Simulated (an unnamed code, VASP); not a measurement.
## Sn: VASP beside the unnamed code

The input INCAR:

```
SYSTEM = Sn
  ALGO = Fast
  EDIFF = 1E-6
  ENCUT = 520
  GGA = PE
  ISIF = 2
  ISMEAR = 0
  LASPH = .TRUE.
  LCHARG = .TRUE.
  LELF = .TRUE.
  LREAL = .FALSE.
  LVHAR = .TRUE.
  LWAVE = .FALSE.
  NBANDS = 21
  NELM = 60
  PREC = Accurate
  SIGMA = 0.1
```

File KPOINTS:

```
k-points
0
G
  12 12 12
  0 0 0
```

Contents of POSCAR:

```
Sn
1.0
    0.0000000000      3.1885219792      3.1885219792
    3.1885219792      0.0000000000      3.1885219792
    3.1885219792      3.1885219792      0.0000000000
Sn
2
Direct
    0.0000000000      0.0000000000      0.0000000000
    0.2500000000      0.2500000000      0.2500000000
```

Input for the unnamed code:

```yaml
crystal:
  lattice:
    - [0.0, 3.1885219792, 3.1885219792]
    - [3.1885219792, 0.0, 3.1885219792]
    - [3.1885219792, 3.1885219792, 0.0]
  atoms:
    - { symbol: Sn, position: [0.0, 0.0, 0.0] }
    - { symbol: Sn, position: [0.25, 0.25, 0.25] }
basis:
  ecutwfc: 420
kpoints:
  mp_grid: { grid: [12, 12, 12] }
hamiltonian:
  xc: pbe
scf:
  occupations: { method: gaussian, width: 0.1 }
output:
  forces: true
  stress: true
  eigenvalues: true
```

Alike in both runs: task single point; functional PBE; k mesh 12 × 12 × 12; occupations gaussian, width 0.1 eV; no spin polarisation.

```csv
,VASP,unnamed code
version,VASP 6.6.1,unnamed code
potentials or method,"VASP PAW PBE potentials, release 64 (Sn_d)","scalar-relativistic, plane waves, PAW"
plane-wave cutoff (eV),520,420
valence electrons in the cell,28,28
```

```csv
,VASP,unnamed code,unnamed code less VASP
gap on the k mesh at the Fermi level (eV),none,none,-
pressure (GPa),6.2,6.2,+0.07
```

A gap of «none» marks a metal or a gap that the smearing closes.

Time and hardware:

|  | VASP | unnamed code |
| --- | --- | --- |
| wall time | not given | 4.6 s |
| run on | 1 core | 1 thread |
| processor | Intel Xeon 6975P-C (Granite Rapids) | Arm Neoverse V1 |
| launch command | `mpirun -np 1 vasp_std > vasp.out` | `dft run input.yaml --threads 1 --pin off --max-ram 2560MiB --backend cpu --events-out ev --progress --plain --runs-dir out` |

Each time is that of a single run on a shared host, so it is rough. A time includes anything else that the run computed. The unnamed code was a development build. These times show the scale of the cost.
